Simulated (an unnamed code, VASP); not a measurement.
Two plane-wave programs on MgO

The input POSCAR:

```
MgO
1.0
    0.0000000000      2.1021086852      2.1021086852
    2.1021086852      0.0000000000      2.1021086852
    2.1021086852      2.1021086852      0.0000000000
Mg O
1 1
Direct
   -0.0237856398      0.0237856398     -0.0237856398
    0.5000000000      0.5000000000      0.5000000000
```

File INCAR.step1:

```
SYSTEM = MgO
PREC     = Accurate       ! precision mode
ENCUT    = 920            ! plane-wave cutoff, eV
ISMEAR   = 0              ! smearing method
SIGMA    = 0.05           ! smearing width, eV
LREAL    = .False.        ! projectors in reciprocal space
LASPH    = .True.         ! aspherical terms in the spheres
NELM     = 120            ! most SCF steps
NBANDS   = 15             ! bands
GGA      = PE             ! functional
ALGO     = Normal         ! electronic algorithm
EDIFF    = 1E-5           ! SCF threshold, eV
LWAVE    = .True.         ! write WAVECAR
LCHARG   = .False.        ! write CHGCAR
GGA_COMPAT= .False.
```

The input INCAR.step2:

```
SYSTEM = MgO
PREC     = Accurate       ! precision mode
ENCUT    = 920            ! plane-wave cutoff, eV
EDIFF    = 1E-6           ! SCF threshold, eV
ISMEAR   = 0              ! smearing method
SIGMA    = 0.05           ! smearing width, eV
LREAL    = .False.        ! projectors in reciprocal space
LASPH    = .True.         ! aspherical terms in the spheres
NELM     = 120            ! most SCF steps
ALGO     = Normal         ! electronic algorithm
ISIF     = 2              ! what is computed and relaxed
LWAVE    = .False.        ! write WAVECAR
LCHARG   = .False.        ! write CHGCAR
METAGGA  = R2SCAN         ! meta-GGA
LMIXTAU  = .True.       
NBANDS   = 15             ! bands
ISTART   = 1            
GGA_COMPAT= .False.
```

Contents of KPOINTS:

```
regular mesh
0
Gamma
  10 10 10
  0 0 0
```

Input for the unnamed code:

```yaml
crystal:
  lattice:
    - [0.0, 2.1021086852, 2.1021086852]
    - [2.1021086852, 0.0, 2.1021086852]
    - [2.1021086852, 2.1021086852, 0.0]
  atoms:
    - { symbol: Mg, position: [-0.0237856398, 0.0237856398, -0.0237856398] }
    - { symbol: O, position: [0.5, 0.5, 0.5] }
basis:
  ecutwfc: 500
kpoints:
  mp_grid: { grid: [10, 10, 10] }
hamiltonian:
  xc: r2scan
scf:
  occupations: { method: gaussian, width: 0.05 }
output:
  forces: true
  stress: true
  eigenvalues: true
```

Change from the starting cell: all Mg atoms moved -0.100 Å, as atom 1 along Cartesian [0 1 0].

Alike in both runs: task single point; functional r2SCAN; k mesh 10 × 10 × 10; occupations gaussian, width 0.05 eV; no spin polarisation.

```csv
,VASP,unnamed code
version,VASP 6.6.1,unnamed code
potentials or method,"VASP PAW PBE potentials, release 64 (Mg_sv, O)","scalar-relativistic, plane waves, PAW"
plane-wave cutoff (eV),920,500
valence electrons in the cell,16,16
```

|  | VASP | unnamed code | unnamed code less VASP |
| --- | --- | --- | --- |
| gap on the k mesh at the Fermi level (eV) | 5.70 | 5.68 | -0.015 |
| least direct gap on the mesh (eV) | 5.70 | 5.68 | -0.015 |
| pressure (GPa) | 1.6 | 1.0 | -0.57 |
| traceless stress, the component that is largest in VASP (GPa) | 2.60 | 2.50 | -0.094 |
| rms of the force components (eV/Å) | 0.351 | 0.349 | -0.0023 |

VASP's potentials were made for PBE, not for r2SCAN. Atom by atom the forces differ by 0.002 eV/Å (rms over components).

Time and hardware:

- unnamed code: 5.5 s of wall time on 1 thread of an Arm Neoverse V1, started by `dft run input.yaml --threads 1 --pin off --max-ram 2560MiB --backend cpu --events-out ev --progress --plain --runs-dir out`.

Each time is that of a single run on a shared host, so it is rough. A time includes anything else that the run computed. The unnamed code was a development build.
